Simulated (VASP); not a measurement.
Wanted: the native input for a VASP 6.6.1 run.

```
Task                   : single point
Functional             : r2SCAN
Potentials or basis    : VASP PAW PBE potentials, release 64 (Sn_d, Te)
Cutoff                 : 440 eV
k mesh                 : 6 × 6 × 1
Occupations            : gaussian, width 0.01 eV
Spin                   : no spin polarisation
Dipole correction      : yes
Further INCAR settings : ALGO = Normal; EDIFF = 1e-06; NBANDS = 28
```

System: SnTe, a slab with vacuum.

```xyz
4
Lattice="4.7235 0.0000 0.0000 0.0000 4.5839 0.0000 0.0000 0.0000 29.4168" Properties=species:S:1:pos:R:3 pbc="T T T"
Sn    0.4081    0.0000   10.8948
Sn    2.7698    2.2919    8.1052
Te    2.4260    2.2919   10.9834
Te    0.0643    0.0000    8.0166
```

This cell differs from its parent crystal: uniaxial y strain +2.0%.

These files were run (other wordings do the same):

POSCAR

```
SnTe
1.0
    4.7234917664      0.0000000000      0.0000000000
    0.0000000000      4.5838821582      0.0000000000
    0.0000000000      0.0000000000     29.4168237988
Sn Te
2 2
Direct
    0.0863888789      0.0000000000      0.3703588197
    0.5863888789      0.5000000000      0.2755300815
    0.5136111211      0.5000000000      0.3733707780
    0.0136111211      0.0000000000      0.2725181232
```

INCAR.step1

```
SYSTEM = SnTe
PREC = Accurate
ENCUT = 440
ISMEAR = 0
SIGMA = 0.01
LREAL = .FALSE.
LASPH = .TRUE.
NELM = 120
LDIPOL = .TRUE.
IDIPOL = 3
DIPOL = 0.5 0.5 0.323
NBANDS = 28
GGA = PE
ALGO = Normal
EDIFF = 1E-5
LWAVE = .TRUE.
LCHARG = .FALSE.
GGA_COMPAT = .FALSE.
NELMDL = -8
```

INCAR.step2

```
SYSTEM = SnTe
PREC = Accurate
ENCUT = 440
EDIFF = 1E-6
ISMEAR = 0
SIGMA = 0.01
LREAL = .FALSE.
LASPH = .TRUE.
NELM = 120
ALGO = Normal
ISIF = 2
LWAVE = .FALSE.
LCHARG = .TRUE.
LDIPOL = .TRUE.
IDIPOL = 3
DIPOL = 0.5 0.5 0.323
METAGGA = R2SCAN
LMIXTAU = .TRUE.
LELF = .TRUE.
LVHAR = .TRUE.
LVACPOTAV = .TRUE.
NBANDS = 28
ISTART = 1
GGA_COMPAT = .FALSE.
```

KPOINTS

```
regular mesh
0
G
  6 6 1
  0 0 0
```

Potentials or basis: VASP PAW PBE potentials, release 64 (Sn_d, Te).

The run is started by

```bash
$ cat potpaw_PBE.64/Sn_d/POTCAR potpaw_PBE.64/Te/POTCAR > POTCAR
$ cp INCAR.step1 INCAR
$ mpirun -np 1 vasp_std > vasp.out
$ cp INCAR.step2 INCAR
$ mpirun -np 1 vasp_std > vasp.out
```

Results of the run:

| Property | Result |
| --- | --- |
| Largest force | 0.019 eV/Å |
| Band gap on the k mesh | 1.49 eV |
| Ionisation potential of the upper face | 4.65 eV |

Caveat: the cell differs from its parent crystal (uniaxial y strain +2.0%); the PAW data sets were made with another functional, which shifts forces and pressure a little; spin-orbit coupling is left out, which moves the levels of the heavy elements.

Run time: 38 min on 1 thread of Oxide Virtual Turin-like Processor, on a shared host, peak memory 0.58 GiB.
